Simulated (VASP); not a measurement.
# ZnCu2SnSe4 (I-4) in VASP: further runs, part 2 of 2

VASP 6.6.1. The steps go on from the part before.

## 3. Single point, PBEsol

This run uses another cell than the first one, of 25.85 Å³/atom.

Contents of INCAR:

```
PREC = Accurate
ENCUT = 520
EDIFF = 1E-7
ISMEAR = -1
SIGMA = 0.05
LREAL = False
LASPH = True
NELM = 100
ALGO = Normal
ISIF = 2
LWAVE = False
LCHARG = False
GGA = PS
NBANDS = 46
```

Contents of KPOINTS:

```
Automatic mesh
0
Gamma
  5 5 5
```

Contents of POSCAR:

```
ZnCu2SnSe4
1.0
   -3.0010624800      3.0010624800      5.7398310000
    3.0010624800     -3.0010624800      5.7398310000
    3.0010624800      3.0010624800     -5.7398310000
Sn Se Zn Cu
1 4 1 2
Direct
    0.5000000000      0.5000000000      0.0000000000
    0.3634660000      0.8897130000      0.9932200000
    0.8964930000      0.3702460000      0.0067800000
    0.1102870000      0.1035070000      0.4737530000
    0.6297540000      0.6365340000      0.5262470000
    0.7500000000      0.2500000000      0.5000000000
    0.0000000000      0.0000000000      0.0000000000
    0.2500000000      0.7500000000      0.5000000000
```

Potentials or basis: VASP PAW PBE potentials, release 64 (Sn_d, Se, Zn, Cu).

Started as:

```console
cat potpaw_PBE.64/Sn_d/POTCAR potpaw_PBE.64/Se/POTCAR potpaw_PBE.64/Zn/POTCAR potpaw_PBE.64/Cu/POTCAR > POTCAR
mpirun -np 1 vasp_std > vasp.out
```

OUTCAR:

```text
PREC = Accurate
   ENCUT = 520
   EDIFF = 1E-7
   ISMEAR = -1
   LREAL = False
   LASPH = True
   NELM = 100
   ISIF = 2
   GGA = PS

 ion  position               nearest neighbor table
   1  0.500  0.500  0.000-   5 2.69   2 2.69   4 2.69   3 2.69
   2  0.363  0.890  0.993-   7 2.50   8 2.51   6 2.56   1 2.69
   3  0.896  0.370  0.007-   7 2.50   8 2.51   6 2.56   1 2.69
   4  0.110  0.104  0.474-   7 2.50   8 2.51   6 2.56   1 2.69
   5  0.630  0.637  0.526-   7 2.50   8 2.51   6 2.56   1 2.69
   6  0.750  0.250  0.500-   3 2.56   4 2.56   5 2.56   2 2.56
   7  0.000  0.000  0.000-   5 2.50   3 2.50   4 2.50   2 2.50
[... 1236 lines left out ...]
  Total       -8.6881680     -8.6881680     -6.8681683     -0.0000001      0.0000000      0.0000000
  in kB      -67.3177544    -67.3177544    -53.2160138     -0.0000004      0.0000000      0.0000000
  external PRESSURE =     -62.6171742 kB  Pullay stress =       0.0000000 kB

 VOLUME and BASIS-vectors are now :
 -----------------------------------------------------------------------------
  energy-cutoff  :      520.00
  volume of cell :      206.78
      direct lattice vectors                 reciprocal lattice vectors
    -3.001062480  3.001062480  5.739831000     0.000000000  0.166607661  0.087110579
     3.001062480 -3.001062480  5.739831000     0.166607661  0.000000000  0.087110579
     3.001062480  3.001062480 -5.739831000     0.166607661  0.166607661  0.000000000

 POSITION                                       TOTAL-FORCE (eV/Angst)
 -----------------------------------------------------------------------------------
      0.00000      0.00000      5.73983         0.000000      0.000000      0.000000
      4.56002      1.40142      1.49212        -0.078294     -0.012493      0.004455
     -1.55895      1.59965      7.23195         0.078294      0.012493      0.004455
      1.40142      1.44211     -1.49212        -0.012493      0.078294     -0.004455
      1.59965      1.55895      4.24771         0.012493     -0.078294     -0.004455
      0.00000      3.00106      2.86992         0.000000     -0.000000      0.000000
      0.00000      0.00000      0.00000         0.000000      0.000000      0.000000
      3.00106      0.00000      2.86992         0.000000      0.000000      0.000000
 -----------------------------------------------------------------------------------
    total drift:                                0.000004      0.000003      0.000005

  FREE ENERGIE OF THE ION-ELECTRON SYSTEM (eV)
  ---------------------------------------------------
  free  energy   TOTEN  =       -32.2210146493 eV

  energy  without entropy=      -32.2162557199  energy(sigma->0) =      -32.21863518
```

OSZICAR:

```text
N       E                     dE             d eps       ncg     rms          rms(c)
DAV:   1     0.680276662803E+03    0.68028E+03   -0.30932E+04  1932   0.181E+03
DAV:   2     0.800754213511E+02   -0.60020E+03   -0.57964E+03  1932   0.468E+02
DAV:   3    -0.263111171825E+02   -0.10639E+03   -0.10364E+03  2388   0.193E+02
DAV:   4    -0.339970850575E+02   -0.76860E+01   -0.75385E+01  2472   0.508E+01
DAV:   5    -0.343353080051E+02   -0.33822E+00   -0.33761E+00  2686   0.117E+01    0.132E+01
DAV:   6    -0.357031436829E+02   -0.13678E+01   -0.45554E+01  2922   0.103E+02    0.115E+01
DAV:   7    -0.322820055734E+02    0.34211E+01   -0.10611E+01  2538   0.705E+01    0.492E+00
DAV:   8    -0.323062845978E+02   -0.24279E-01   -0.52078E+00  3168   0.354E+01    0.343E+00
DAV:   9    -0.322439138610E+02    0.62371E-01   -0.15993E+00  2828   0.197E+01    0.124E+00
DAV:  10    -0.322188921036E+02    0.25022E-01   -0.16157E-01  2792   0.803E+00    0.273E-01
DAV:  11    -0.322211509979E+02   -0.22589E-02   -0.26018E-02  3012   0.225E+00    0.289E-01
DAV:  12    -0.322209638884E+02    0.18711E-03   -0.45432E-03  2968   0.163E+00    0.961E-02
DAV:  13    -0.322209974306E+02   -0.33542E-04   -0.11619E-03  3000   0.447E-01    0.242E-02
DAV:  14    -0.322210100010E+02   -0.12570E-04   -0.81076E-05  2608   0.743E-02    0.123E-02
DAV:  15    -0.322210143280E+02   -0.43270E-05   -0.15367E-05  2530   0.257E-02    0.488E-03
DAV:  16    -0.322210145244E+02   -0.19638E-06   -0.39173E-06  2884   0.284E-02    0.338E-03
DAV:  17    -0.322210146344E+02   -0.10997E-06   -0.12417E-06  2670   0.183E-02    0.668E-04
DAV:  18    -0.322210146493E+02   -0.14931E-07   -0.83610E-08  1442   0.276E-03
   1 F= -.32221015E+02 E0= -.32218635E+02  d E =-.475893E-02
```

stdout:

```text
POSCAR found type information on POSCAR SnSeZnCu
 POSCAR found :  4 types and       8 ions
 scaLAPACK will be used
 -----------------------------------------------------------------------------
|                                                                             |
|                                                                             |
|     You enforced a specific xc type in the INCAR file but a different       |
|     I HOPE YOU KNOW WHAT YOU ARE DOING!                                     |
|                                                                             |
 -----------------------------------------------------------------------------

 LDA part: xc-table for (Slater+PW92), standard interpolation
 POSCAR, INCAR and KPOINTS ok, starting setup
 FFT: planning ... GRIDC
 FFT: planning ... GRID_SOFT
 FFT: planning ... GRID
 WAVECAR not read
 entering main loop
```

Run time: 15 min. Hardware: 1 thread of Intel Xeon 8259CL, shared host; peak memory 0.54 GiB.

What came out:

| Quantity | Value |
| --- | --- |
| Free energy | -32.2210 eV |
| Pressure | -6.3 GPa |
| Largest force | 0.079 eV/Å |
| Band gap on the k mesh | 0.13 eV |

Forces on the atoms (eV/Å):
```
Sn   0.000  0.000  0.000
Se  -0.078 -0.012  0.004
Se   0.078  0.012  0.004
Se  -0.012  0.078 -0.004
Se   0.012 -0.078 -0.004
Zn   0.000  0.000  0.000
Cu   0.000  0.000  0.000
Cu   0.000  0.000  0.000
```

Levels at points of the mesh, in eV from the valence-band top:
| k point | band 32 | band 33 | band 34 | band 35 | band 36 | band 37 | band 38 | band 39 | band 40 | band 41 |
| --- | --- | --- | --- | --- | --- | --- | --- | --- | --- | --- |
| (0.00, 0.00, 0.00) | -1.38 | -1.23 | -0.44 | 0.00 | 0.00 | 0.13 | 1.75 | 2.02 | 3.42 | 3.42 |

Caveat: the cell stands under tension; semilocal functionals underestimate gaps, and a narrow one can read as zero; the PAW data sets were made with another functional, which shifts forces and pressure a little; spin-orbit coupling is left out, which moves the levels of the heavy elements.

## 4. Single point, PBEsol

This run uses another cell than the first one, of 23.42 Å³/atom.

Contents of INCAR:

```
SYSTEM = ZnCu2SnSe4
  ALGO = Normal
  EDIFF = 1E-6
  ENCUT = 520
  GGA = PS
  ISIF = 2
  ISMEAR = -1
  LASPH = .TRUE.
  LCHARG = .FALSE.
  LREAL = .FALSE.
  LWAVE = .FALSE.
  NBANDS = 46
  NELM = 80
  PREC = Accurate
  SIGMA = 0.05
```

Contents of KPOINTS:

```
k-points
0
G
  6 6 6
  0 0 0
```

Edit POSCAR of step 3 so:

```diff
@@ -2,5 +2,5 @@
 1.0
-   -3.0010624800      3.0010624800      5.7398310000
-    3.0010624800     -3.0010624800      5.7398310000
-    3.0010624800      3.0010624800     -5.7398310000
+   -2.8567806300      2.8567806300      5.7398310000
+    2.8567806300     -2.8567806300      5.7398310000
+    2.8567806300      2.8567806300     -5.7398310000
 Sn Se Zn Cu
```

Potentials or basis: VASP PAW PBE potentials, release 64 (Sn_d, Se, Zn, Cu).

Started as:

```console
cat potpaw_PBE.64/Sn_d/POTCAR potpaw_PBE.64/Se/POTCAR potpaw_PBE.64/Zn/POTCAR potpaw_PBE.64/Cu/POTCAR > POTCAR
mpirun -np 1 vasp_std > vasp.out
```

OUTCAR:

```text
SYSTEM = ZnCu2SnSe4
   EDIFF = 1E-6
   ENCUT = 520
   GGA = PS
   ISIF = 2
   ISMEAR = -1
   LASPH = .TRUE.
   LREAL = .FALSE.
   NELM = 80
   PREC = Accurate

 ion  position               nearest neighbor table
   1  0.500  0.500  0.000-   5 2.60   2 2.60   3 2.60   4 2.60
   2  0.363  0.890  0.993-   8 2.42   7 2.43   6 2.47   1 2.60
   3  0.896  0.370  0.007-   8 2.42   7 2.43   6 2.47   1 2.60
   4  0.110  0.104  0.474-   8 2.42   7 2.43   6 2.47   1 2.60
   5  0.630  0.637  0.526-   8 2.42   7 2.43   6 2.47   1 2.60
   6  0.750  0.250  0.500-   3 2.47   4 2.47   5 2.47   2 2.47
   7  0.000  0.000  0.000-   2 2.43   3 2.43   5 2.43   4 2.43
   8  0.250  0.750  0.500-   2 2.42   4 2.42   3 2.42   5 2.42

  LATTYP: Found a body centered tetragonal cell.
 ALAT       =     5.7135612600
 C/A-ratio  =     2.0091955748

  Lattice vectors:

 A1 = (  -2.8567806300,   2.8567806300,   5.7398310000)
 A2 = (   2.8567806300,  -2.8567806300,   5.7398310000)
 A3 = (   2.8567806300,   2.8567806300,  -5.7398310000)

Analysis of symmetry for initial positions (statically):
=====================================================================
 Subroutine PRICEL returns:
 Original cell was already a primitive cell.

 Routine SETGRP: Setting up the symmetry group for a
 body centered tetragonal supercell.

 Subroutine GETGRP returns: Found  4 space group operations
 (whereof  4 operations were pure point group operations)
 out of a pool of 16 trial point group operations.

The static configuration has the point symmetry S_4 .

Analysis of symmetry for dynamics (positions and initial velocities):
=====================================================================
 Subroutine PRICEL returns:
 Original cell was already a primitive cell.

 Routine SETGRP: Setting up the symmetry group for a
 body centered tetragonal supercell.

 Subroutine GETGRP returns: Found  4 space group operations
 (whereof  4 operations were pure point group operations)
 out of a pool of 16 trial point group operations.

The dynamic configuration has the point symmetry S_4 .

 Subroutine INISYM returns: Found  4 space group operations
 (whereof  4 operations are pure point group operations),
 and found     1 'primitive' translations

----------------------------------------------------------------------------------------

                                     Primitive cell

  volume of cell :     187.3755

  direct lattice vectors                    reciprocal lattice vectors
    -2.856780630  2.856780630  5.739831000     0.000000000  0.175022189  0.087110579
     2.856780630 -2.856780630  5.739831000     0.175022189  0.000000000  0.087110579
     2.856780630  2.856780630 -5.739831000     0.175022189  0.175022189  0.000000000

  length of vectors
     7.019120390  7.019120390  7.019120390     0.195501968  0.195501968  0.247518754

  position of ions in fractional coordinates (direct lattice)
     0.500000000  0.500000000  0.000000000
     0.363466000  0.889713000  0.993220000
     0.896493000  0.370246000  0.006780000
     0.110287000  0.103507000  0.473753000
     0.629754000  0.636534000  0.526247000
     0.750000000  0.250000000  0.500000000
[... 45 lines left out ...]
  0.500000 -0.000000  0.000000      4.000000
  0.166667  0.166667  0.000000      8.000000
  0.333333  0.166667  0.000000      8.000000
[... 16 lines left out ...]
  0.333333 -0.333333  0.166667      4.000000
 -0.166667  0.333333  0.166667      8.000000
 [... further k-points ...]
   k-points           NKPTS =     36   k-points in BZ     NKDIM =     36   number of bands    NBANDS=     46
   number of dos      NEDOS =    301   number of ions     NIONS =      8
   total plane-waves  NPLWV = 157464
   dimension x,y,z NGX =    54 NGY =   54 NGZ =   54
   dimension x,y,z NGXF=   108 NGYF=  108 NGZF=  108
   ions per type =               1   4   1   2
   NGX,Y,Z   is equivalent  to a cutoff of  12.79, 12.79, 12.79 a.u.
   NGXF,Y,Z  is equivalent  to a cutoff of  25.58, 25.58, 25.58 a.u.
 SYSTEM =  ZnCu2SnSe4
   PREC   = accura    normal or accurate (medium, high low for compatibility)
   ISTART =      0    job   : 0-new  1-cont  2-samecut
   ICHARG =      2    charge: 1-file 2-atom 10-const
   ISPIN  =      1    spin polarized calculation?
   LNONCOLLINEAR =      F non collinear calculations
   LSORBIT =      F    spin-orbit coupling
   LASPH  =      T    aspherical Exc in radial PAW
   ENCUT  =  520.0 eV  38.22 Ry    6.18 a.u.  13.05 13.05 13.05*2*pi/ulx,y,z
   NELM   =     80;   NELMIN=  2; NELMDL= -5     # of ELM steps
   EDIFF  = 0.1E-05   stopping-criterion for ELM
   LREAL  =      F    real-space projection
   EDIFFG = 0.1E-04   stopping-criterion for IOM
   NSW    =      0    number of steps for IOM
   IBRION =     -1    ionic relax: 0-MD 1-quasi-New 2-CG
   NFREE  =      0    steps in history (QN), initial steepest desc. (CG)
   ISIF   =      2    stress and relaxation
   ISYM   =      2    0-nonsym 1-usesym 2-fastsym
   POTIM  = 0.5000    time-step for ionic-motion
   TEBEG  =    0.0;   TEEND  =   0.0 temperature during run
   PSTRESS=    0.0 pullay stress
   NELECT =      72.0000    total number of electrons
   NUPDOWN=      -1.0000    fix difference up-down
   EMIN   =  10.00;   EMAX   =-10.00  energy-range for DOS
   EFERMI =   0.00;   METHOD = LEGACY
   ISMEAR =    -1;   SIGMA  =   0.05  broadening in eV -4-tet -1-fermi 0-gaus
   EFERMI_NEDOS =   21; number of points for ismear=-14 and -15
   IALGO  =     38    algorithm
   IMIX   =      4    mixing-type and parameters
     AMIX     =   0.40;   BMIX     =  1.00
     AMIX_MAG =   1.60;   BMIX_MAG =  1.00
  volume/ion in A,a.u.               =      23.42       158.06
  Fermi-wavevector in a.u.,A,eV,Ry     =   1.190186  2.249125 19.273222  1.416542
  Thomas-Fermi vector in A             =   2.326276
   LORBIT       =      0    0 simple, 1 ext, 2 COOP (PROOUT), +10 PAW based schemes
   GGA     = PS    functional components
   LHFCALC =     F    Hartree Fock is set to
   AEXX    =    0.0000 exact exchange contribution
   IVDW    =     0    specifies the selected vdW correction
   LEPSILON=     F    determine dielectric tensor
   LRPA    =     F    only Hartree local field effects (RPA)
 non-spin polarized calculation
  energy-cutoff  :      520.00
  volume of cell :      187.38
 maximum number of plane-waves:      5078
 NGX is ok and might be reduce to    54

 number of electron      71.9999993 magnetization

 Free energy of the ion-electron system (eV)
  ---------------------------------------------------
  ext. energy  EPLUGINS =         0.00000000
  ---------------------------------------------------
  free energy    TOTEN  =       -32.75800560 eV

  energy without entropy =      -32.75572877  energy(sigma->0) =      -32.75686718

 E-fermi :   3.7110     XC(G=0):  -9.5957

 val. band max:        3.6548930019   @ k =   0.0000   0.0000   0.0000
 cond. band min:       3.8288147760   @ k =   0.5000   0.5000   0.0000
 fundamental gap:      0.1739217741
 Fermi energy:         3.7110091919

 k-point     1 :       0.0000    0.0000    0.0000
  band No.  band energies     occupation
      1     -18.4355      2.00000
      2     -18.4314      2.00000
      3     -18.4314      2.00000
      4     -18.3801      2.00000
      5     -18.3745      2.00000
      6     -10.6036      2.00000
[... 1165 lines left out ...]
     45       9.2618      0.00000
     46       9.4943      0.00000

 [... further k-points ...]

------------------------ aborting loop because EDIFF is reached ----------------------------------------

  FORCE on cell =-STRESS in cart. coord.  units (eV):
  Direction    XX          YY          ZZ          XY          YZ          ZX
  --------------------------------------------------------------------------------------
  -------------------------------------------------------------------------------------
  Total       -1.9733604     -1.9733604     -2.2181840      0.0000000      0.0000000      0.0000000
  in kB      -16.8734590    -16.8734590    -18.9668530      0.0000002      0.0000000      0.0000000
  external PRESSURE =     -17.5712570 kB  Pullay stress =       0.0000000 kB

 VOLUME and BASIS-vectors are now :
 -----------------------------------------------------------------------------
  energy-cutoff  :      520.00
  volume of cell :      187.38
      direct lattice vectors                 reciprocal lattice vectors
    -2.856780630  2.856780630  5.739831000     0.000000000  0.175022189  0.087110579
     2.856780630 -2.856780630  5.739831000     0.175022189  0.000000000  0.087110579
     2.856780630  2.856780630 -5.739831000     0.175022189  0.175022189  0.000000000

 POSITION                                       TOTAL-FORCE (eV/Angst)
 -----------------------------------------------------------------------------------
      0.00000      0.00000      5.73983         0.000000      0.000000     -0.000000
      4.34078      1.33404      1.49212         0.015077     -0.162085      0.043102
     -1.48400      1.52274      7.23195        -0.015077      0.162085      0.043102
      1.33404      1.37278     -1.49212        -0.162085     -0.015077     -0.043102
      1.52274      1.48400      4.24771         0.162085      0.015077     -0.043102
     -0.00000      2.85678      2.86992         0.000000     -0.000000     -0.000000
      0.00000      0.00000      0.00000         0.000000     -0.000000     -0.000000
      2.85678     -0.00000      2.86992         0.000000     -0.000000     -0.000000
 -----------------------------------------------------------------------------------
    total drift:                               -0.000003     -0.000003      0.000000

  FREE ENERGIE OF THE ION-ELECTRON SYSTEM (eV)
  ---------------------------------------------------
  free  energy   TOTEN  =       -32.7580055963 eV

  energy  without entropy=      -32.7557287665  energy(sigma->0) =      -32.75686718
```

Run time: 21 min. Hardware: 1 thread of Intel Xeon 8259CL, shared host; peak memory 0.61 GiB.

Results:

```
Free energy            : -32.7580 eV
Pressure               : -1.8 GPa
Largest force          : 0.168 eV/Å
Band gap on the k mesh : 0.02 eV
```

Forces in eV/Å, atoms in the order of the input:
```
Sn   0.000  0.000  0.000
Se   0.015 -0.162  0.043
Se  -0.015  0.162  0.043
Se  -0.162 -0.015 -0.043
Se   0.162  0.015 -0.043
Zn   0.000  0.000  0.000
Cu   0.000  0.000  0.000
Cu   0.000  0.000  0.000
```

Stress tensor (GPa, compression positive):
```
-1.69  0.00  0.00
 0.00 -1.69  0.00
 0.00  0.00 -1.90
```

Levels at points of the mesh, in eV from the valence-band top:
```
           k point  band 32  band 33  band 34  band 35  band 36  band 37  band 38  band 39  band 40  band 41
(0.00, 0.00, 0.00)    -1.67    -1.54    -0.27     0.00     0.00     0.02     1.70     2.30     3.38     3.38
(0.50, 0.00, 0.00)    -1.42    -1.23    -1.18    -1.09    -0.56     1.35     2.73     2.88     3.83     3.91
(0.50, 0.50, 0.00)    -1.25    -0.85    -0.73    -0.52    -0.38     0.20     1.76     2.62     3.69     3.81
(0.50, 0.50, 0.50)    -1.31    -1.12    -1.12    -0.89    -0.89     0.91     1.72     1.72     2.00     2.82
```

Caveat: the smearing spreads over this small gap; semilocal functionals underestimate gaps, and a narrow one can read as zero; the PAW data sets were made with another functional, which shifts forces and pressure a little; spin-orbit coupling is left out, which moves the levels of the heavy elements.

## 5. Summary

```csv
cell,k mesh,gap on the mesh (eV),pressure (GPa),largest force (eV/Å)
"a = 6.996 Å, angles 132.3, 132.3, 69.7°, 8 atoms",6 × 6 × 6,none,-0.5,0.21
"a = 7.139 Å, angles 130.3, 130.3, 73.0°, 8 atoms",5 × 5 × 5,0.13,-6.3,0.08
"a = 7.019 Å, angles 132.0, 132.0, 70.3°, 8 atoms",6 × 6 × 6,0.02,-1.8,0.17
```

Alike in all rows: task single point; level PBEsol; potentials or basis VASP PAW PBE potentials, release 64 (Sn_d, Se, Zn, Cu); no spin polarisation; cutoff (eV) 520; smearing fermi-dirac 0.05 eV.

Caveats: semilocal functionals underestimate gaps, and a narrow one can read as zero; the PAW data sets were made with another functional, which shifts forces and pressure a little; spin-orbit coupling is left out, which moves the levels of the heavy elements; the cell stands under tension (at least some runs); the smearing spreads over this small gap (at least some runs).

Absolute energies hang on the potentials; compare differences alone.

The gap in the log of VASP goes by the Fermi energy; the results here count the filled bands.